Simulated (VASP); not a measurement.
# Co12Si24B (a cell with a defect) in VASP: notebook, part 2 of 2

VASP 6.6.1. Earlier steps stand in the parts before.

### Step 4. Single point, PBE

Contents of INCAR:

```
ALGO = Normal ; EDIFF = 1E-6
ENCUT = 520 ; GGA = PE
GGA_COMPAT = F ; ISIF = 2
ISMEAR = 1 ; LASPH = T
LCHARG = T ; LELF = T
LREAL = Auto ; LVHAR = T
LWAVE = F ; NBANDS = 128
NELM = 120 ; PREC = Accurate
SIGMA = 0.1
```

Contents of KPOINTS:

```
k-points
0
Gamma
  1 1 1
```

Contents of POSCAR:

```
Co12Si24B
1.0
    0.0000000000      5.3602887400      5.3602887400
    5.3602887400      0.0000000000      5.3602887400
    8.0404331200      8.0404331200      0.0000000000
Co Si B
12 24 1
Direct
    0.0030310867     -0.0107217172      0.0081098243
   -0.0044775573      0.0141744230      0.3399682529
    0.0412473116      0.0012628984      0.6674279134
   -0.0130120789      0.5020750990      0.0073427015
    0.0003172404      0.5042059544      0.3375331228
   -0.0085918879      0.5220015443      0.6671461500
    0.4866527022      0.0051422603     -0.0066423039
    0.5081590997      0.0000305021      0.3314813344
    0.5062906369      0.0125799193      0.6673243742
    0.5024884163      0.4831819937     -0.0020990163
    0.4913646685      0.5143919728      0.3292302119
    0.5050982571      0.4910161798      0.6681103393
    0.3746300055      0.3724381459      0.2476719811
    0.1192755710      0.1305669403      0.0897815440
    0.3591076140      0.3962503893      0.5795909786
    0.1378282096      0.1323374606      0.4189096470
    0.3507649664      0.3726822559      0.9152709052
    0.1313414322      0.1497988334      0.7603298117
    0.3684791241      0.8858592756      0.2468062939
    0.1295572932      0.6186158360      0.0889834527
    0.4008648795      0.8659670636      0.5816561658
    0.1201154511      0.6436034824      0.4173264611
    0.3687726717      0.8533027271      0.9209950371
    0.1254140463      0.6328318612      0.7545446134
    0.8650566648      0.3835846537      0.2535621489
    0.6351820145      0.1184098527      0.0824581201
    0.8811568237      0.3824458158      0.5864992507
    0.6251283583      0.1387398209      0.4156745601
    0.8717023889      0.3695689908      0.9197696678
    0.6998934539      0.1048719626      0.7488877664
    0.8753010757      0.8764789973      0.2549199116
    0.6224738371      0.6305528795      0.0791929353
    0.8827017964      0.8841644042      0.5874129452
    0.6304161331      0.6275918450      0.4172663897
    0.8724072017      0.8670567437      0.9267449140
    0.6254598703      0.6323428950      0.7497609159
    0.4022274927      0.1961335575      0.7878624703
```

Potentials or basis: VASP PAW PBE potentials, release 64 (Co, Si, B).

Started as:

```bash
$ cat potpaw_PBE.64/Co/POTCAR potpaw_PBE.64/Si/POTCAR potpaw_PBE.64/B/POTCAR > POTCAR
$ mpirun -np 1 vasp_gam > vasp.out
```

OUTCAR:

```text
EDIFF = 1E-6
   ENCUT = 520
   GGA = PE
   ISIF = 2
   ISMEAR = 1
   LASPH = T
   LREAL = Auto
   NELM = 120
   PREC = Accurate

 ion  position               nearest neighbor table
   1  0.003  0.989  0.008-  23 2.27  26 2.28  31 2.29  20 2.29  18 2.32  35 2.32  14 2.35  29 2.35

   2  0.996  0.014  0.340-  25 2.29  28 2.29  22 2.29  33 2.30  19 2.31  14 2.32  16 2.35  31 2.39

   3  0.041  0.001  0.667-  30 2.11  21 2.23  24 2.30  16 2.32  18 2.35  27 2.37  35 2.43  33 2.46
[... 54 lines left out ...]
                            17 2.86  23 3.15
  31  0.875  0.876  0.255-   8 2.27   1 2.29   5 2.30   2 2.39  22 2.62  34 2.65  14 2.67  26 2.68
                            28 2.70  20 2.72
  32  0.622  0.631  0.079-   4 2.26   7 2.32  11 2.32  10 2.41  35 2.61  23 2.64  29 2.68  25 2.70
                            13 2.71  19 2.72
  33  0.883  0.884  0.587-   6 2.24   2 2.30   9 2.33   3 2.46  30 2.51  24 2.65  22 2.66  16 2.70
                            36 2.73  28 2.76
  34  0.630  0.628  0.417-   5 2.29   8 2.31  12 2.33  11 2.38  21 2.60  25 2.63  31 2.65  15 2.70
                            27 2.71  19 2.77
  35  0.872  0.867  0.927-   4 2.26   1 2.32  30 2.39   7 2.40   3 2.43  26 2.60  32 2.61  24 2.64
                            20 2.68  18 2.91
  36  0.625  0.632  0.750-   6 2.27  10 2.31   9 2.35  12 2.38  21 2.56  23 2.57  27 2.65  29 2.69
                            33 2.73  17 2.87
  37  0.402  0.196  0.788-  30 1.87   9 2.04  15 2.17  17 2.21  12 2.26   7 2.27  23 2.33  18 2.43

  LATTYP: Found a face centered orthorhombic cell.
 ALAT       =     7.5805930343
 B/A-ratio  =     1.7320508076
 C/A-ratio  =     2.4494897458

  Lattice vectors:

 A1 = (   8.0404331200,   8.0404331200,   0.0000000000)
 A2 = (   2.6801443800,   8.0404331200,  -5.3602887400)
 A3 = (   0.0000000000,   5.3602887400,   5.3602887400)

Analysis of symmetry for initial positions (statically):
=====================================================================
 Subroutine PRICEL returns:
 Original cell was already a primitive cell.

 Routine SETGRP: Setting up the symmetry group for a
 face centered orthorhombic supercell.

 Subroutine GETGRP returns: Found  1 space group operations
 (whereof  1 operations were pure point group operations)
 out of a pool of  8 trial point group operations.

The static configuration has the point symmetry C_1 .

Analysis of symmetry for dynamics (positions and initial velocities):
=====================================================================
 Subroutine PRICEL returns:
 Original cell was already a primitive cell.

 Routine SETGRP: Setting up the symmetry group for a
 face centered orthorhombic supercell.

 Subroutine GETGRP returns: Found  1 space group operations
 (whereof  1 operations were pure point group operations)
 out of a pool of  8 trial point group operations.

The dynamic configuration has the point symmetry C_1 .

 Subroutine INISYM returns: Found  1 space group operations
 (whereof  1 operations are pure point group operations),
 and found     1 'primitive' translations

----------------------------------------------------------------------------------------

                                     Primitive cell

  volume of cell :     462.0466

[... 110 lines left out ...]

 Found      1 irreducible k-points:

 Following reciprocal coordinates:
            Coordinates               Weight
  0.000000  0.000000  0.000000      1.000000
   k-points           NKPTS =      1   k-points in BZ     NKDIM =      1   number of bands    NBANDS=    128
   number of dos      NEDOS =    301   number of ions     NIONS =     37
   total plane-waves  NPLWV = 282240
   dimension x,y,z NGX =    56 NGY =   56 NGZ =   90
   dimension x,y,z NGXF=   112 NGYF=  112 NGZF=  180
   ions per type =              12  24   1
   NGX,Y,Z   is equivalent  to a cutoff of  12.28, 12.28, 13.16 a.u.
   NGXF,Y,Z  is equivalent  to a cutoff of  24.56, 24.56, 26.32 a.u.
 SYSTEM =  unknown system
   PREC   = accura    normal or accurate (medium, high low for compatibility)
   ISTART =      0    job   : 0-new  1-cont  2-samecut
   ICHARG =      2    charge: 1-file 2-atom 10-const
   ISPIN  =      1    spin polarized calculation?
   LNONCOLLINEAR =      F non collinear calculations
   LSORBIT =      F    spin-orbit coupling
   LASPH  =      T    aspherical Exc in radial PAW
   ENCUT  =  520.0 eV  38.22 Ry    6.18 a.u.  14.09 14.09 21.14*2*pi/ulx,y,z
   NELM   =    120;   NELMIN=  2; NELMDL= -5     # of ELM steps
   EDIFF  = 0.1E-05   stopping-criterion for ELM
   LREAL  =      T    real-space projection
   EDIFFG = 0.1E-04   stopping-criterion for IOM
   NSW    =      0    number of steps for IOM
   IBRION =     -1    ionic relax: 0-MD 1-quasi-New 2-CG
   NFREE  =      0    steps in history (QN), initial steepest desc. (CG)
   ISIF   =      2    stress and relaxation
   ISYM   =      2    0-nonsym 1-usesym 2-fastsym
   POTIM  = 0.5000    time-step for ionic-motion
   TEBEG  =    0.0;   TEEND  =   0.0 temperature during run
   PSTRESS=    0.0 pullay stress
   NELECT =     207.0000    total number of electrons
   NUPDOWN=      -1.0000    fix difference up-down
   EMIN   =  10.00;   EMAX   =-10.00  energy-range for DOS
   EFERMI =   0.00;   METHOD = LEGACY
   ISMEAR =     1;   SIGMA  =   0.10  broadening in eV -4-tet -1-fermi 0-gaus
   EFERMI_NEDOS =   21; number of points for ismear=-14 and -15
   IALGO  =     38    algorithm
   IMIX   =      4    mixing-type and parameters
     AMIX     =   0.40;   BMIX     =  1.00
     AMIX_MAG =   1.60;   BMIX_MAG =  1.00
  volume/ion in A,a.u.               =      12.49        84.27
  Fermi-wavevector in a.u.,A,eV,Ry     =   1.252669  2.367201 21.349986  1.569180
  Thomas-Fermi vector in A             =   2.386558
   LORBIT       =      0    0 simple, 1 ext, 2 COOP (PROOUT), +10 PAW based schemes
   GGA     = PE    functional components
   LHFCALC =     F    Hartree Fock is set to
   AEXX    =    0.0000 exact exchange contribution
   IVDW    =     0    specifies the selected vdW correction
   LEPSILON=     F    determine dielectric tensor
   LRPA    =     F    only Hartree local field effects (RPA)
 non-spin polarized calculation
 Methfessel and Paxton  Order N= 1 SIGMA  =   0.10
  energy-cutoff  :      520.00
  volume of cell :      462.05
 maximum number of plane-waves:      6237
   NGX = 29   NGY = 29   NGZ = 43

 number of electron     207.0000008 magnetization

 Free energy of the ion-electron system (eV)
  ---------------------------------------------------
  ext. energy  EPLUGINS =         0.00000000
  ---------------------------------------------------
  free energy    TOTEN  =      -232.81764410 eV

  energy without entropy =     -232.79657766  energy(sigma->0) =     -232.81062195

 E-fermi :  10.4508     XC(G=0): -11.8042

 val. band max:       10.2765195730   @ k =   0.0000   0.0000   0.0000
 cond. band min:      10.4527447226   @ k =   0.0000   0.0000   0.0000
 fundamental gap:      0.1762251496
 Fermi energy:        10.4508199714

 k-point     1 :       0.0000    0.0000    0.0000
  band No.  band energies     occupation
      1      -3.1689      2.00000
      2      -1.6597      2.00000
      3      -1.3533      2.00000
      4      -0.2672      2.00000
      5      -0.2111      2.00000
      6       0.1337      2.00000
[... 107 lines left out ...]
    114      12.2836     -0.00000
    115      12.4173     -0.00000
 [bands above 115 left out]

------------------------ aborting loop because EDIFF is reached ----------------------------------------

  FORCE on cell =-STRESS in cart. coord.  units (eV):
  Direction    XX          YY          ZZ          XY          YZ          ZX
  --------------------------------------------------------------------------------------
  -------------------------------------------------------------------------------------
  Total        4.3836424      6.7617244     -2.4098774    -14.2227213     -1.8988400    -11.3000619
  in kB       15.2005705     23.4467276     -8.3564097    -49.3182291     -6.5843537    -39.1837139
  external PRESSURE =      10.0969628 kB  Pullay stress =       0.0000000 kB

 VOLUME and BASIS-vectors are now :
 -----------------------------------------------------------------------------
  energy-cutoff  :      520.00
  volume of cell :      462.05
      direct lattice vectors                 reciprocal lattice vectors
     0.000000000  5.360288740  5.360288740    -0.093278557  0.093278557  0.093278557
     5.360288740  0.000000000  5.360288740     0.093278557 -0.093278557  0.093278557
     8.040433120  8.040433120  0.000000000     0.062185705  0.062185705 -0.062185705

 POSITION                                       TOTAL-FORCE (eV/Angst)
 -----------------------------------------------------------------------------------
      5.36802      0.08145      5.31906         0.066165     -0.074544      0.043977
      2.80947      8.06978      5.41227        -0.058498     -0.006536     -0.017564
      5.37318      5.58751      0.22787        -0.068482     -0.051444     -0.071741
      2.75031      5.34958      7.98181         0.020436     -0.029230      0.030670
      5.41660      2.71561      2.70439        -0.040945     -0.016833      0.012222
      8.16222     10.67838      8.11231        -0.081420      0.097691     -0.064036
[... 29 lines left out ...]
      9.41794      9.38105      6.74219        -0.035082     -0.003155     -0.022358
      7.38609      8.49081      3.20739         0.267915      0.422015      0.258841
 -----------------------------------------------------------------------------------
    total drift:                                0.000895     -0.006302     -0.006033

  FREE ENERGIE OF THE ION-ELECTRON SYSTEM (eV)
  ---------------------------------------------------
  free  energy   TOTEN  =      -232.8176440983 eV

  energy  without entropy=     -232.7965776594  energy(sigma->0) =     -232.81062195
```

Wall time 8.2 min (1 thread of Intel Xeon 8259CL, shared host); peak memory 0.59 GiB.

Results:

| Item | Value |
| --- | --- |
| Free energy | -232.8176 eV |
| Pressure | 1.0 GPa |
| Largest force | 0.563 eV/Å |
| Band gap on the k mesh | zero (an odd number of electrons rules out a gap without spin polarisation) |

Forces in eV/Å, atoms in the order of the input:
```
Co   0.066 -0.075  0.044
Co  -0.058 -0.007 -0.018
Co  -0.068 -0.051 -0.072
Co   0.020 -0.029  0.031
Co  -0.041 -0.017  0.012
Co  -0.081  0.098 -0.064
Co   0.160  0.100 -0.019
Co   0.014 -0.005 -0.004
Co  -0.129 -0.048 -0.100
Co   0.128 -0.004  0.076
Co  -0.024  0.063 -0.018
Co  -0.022 -0.007  0.003
Si   0.032  0.023  0.025
Si   0.050 -0.076 -0.024
Si  -0.077  0.057 -0.071
Si  -0.027 -0.041 -0.043
Si   0.174  0.073  0.063
Si  -0.085 -0.008 -0.063
Si   0.032  0.074 -0.034
Si   0.075 -0.093  0.036
Si  -0.067 -0.018 -0.069
Si  -0.043  0.021 -0.049
Si   0.092 -0.023  0.112
Si  -0.036  0.002 -0.025
Si  -0.023  0.012  0.012
Si   0.082 -0.048  0.019
Si  -0.072  0.024 -0.005
Si  -0.026  0.000 -0.050
Si   0.025  0.013  0.034
Si  -0.251 -0.338  0.053
Si   0.001 -0.026  0.014
Si   0.094  0.003  0.017
Si  -0.167 -0.002 -0.093
Si   0.017 -0.012 -0.019
Si   0.005 -0.054  0.051
Si  -0.035 -0.003 -0.022
B    0.268  0.422  0.259
```

Stress tensor (GPa, compression positive):
```
 1.52 -4.93 -3.92
-4.93  2.34 -0.66
-3.92 -0.66 -0.84
```

Levels at points of the mesh, in eV from the Fermi level:
```tsv
k point	band 100	band 101	band 102	band 103	band 104	band 105	band 106	band 107
(0.00, 0.00, 0.00)	-0.71	-0.62	-0.48	-0.17	0.00	0.27	0.46	0.57
```

Caveat: the k points lie up to 1.02 Å⁻¹ apart, too coarse for converged energies and pressures of a metal; the run has no spin polarisation. Spin polarisation is off, so any magnetic state and its effect on volume and gap are missing.

### Step 5. The runs side by side

```csv
cell,gap on the mesh (eV),pressure (GPa),largest force (eV/Å)
"as given, atomic positions A",none,1.1,0.04
"as given, atomic positions B",none,1.2,0.32
"as given, atomic positions C",none,1.0,0.56
```

Alike in all rows: task single point; level PBE; potentials or basis VASP PAW PBE potentials, release 64 (Co, Si, B); no spin polarisation; k mesh 1 × 1 × 1; cutoff (eV) 520; smearing methfessel-paxton 0.1 eV.

Caveats: all runs use coarse meshes; the run has no spin polarisation.

Absolute energies hang on the potentials; compare differences alone.

The gap in the log of VASP goes by the Fermi energy; the results here count the filled bands.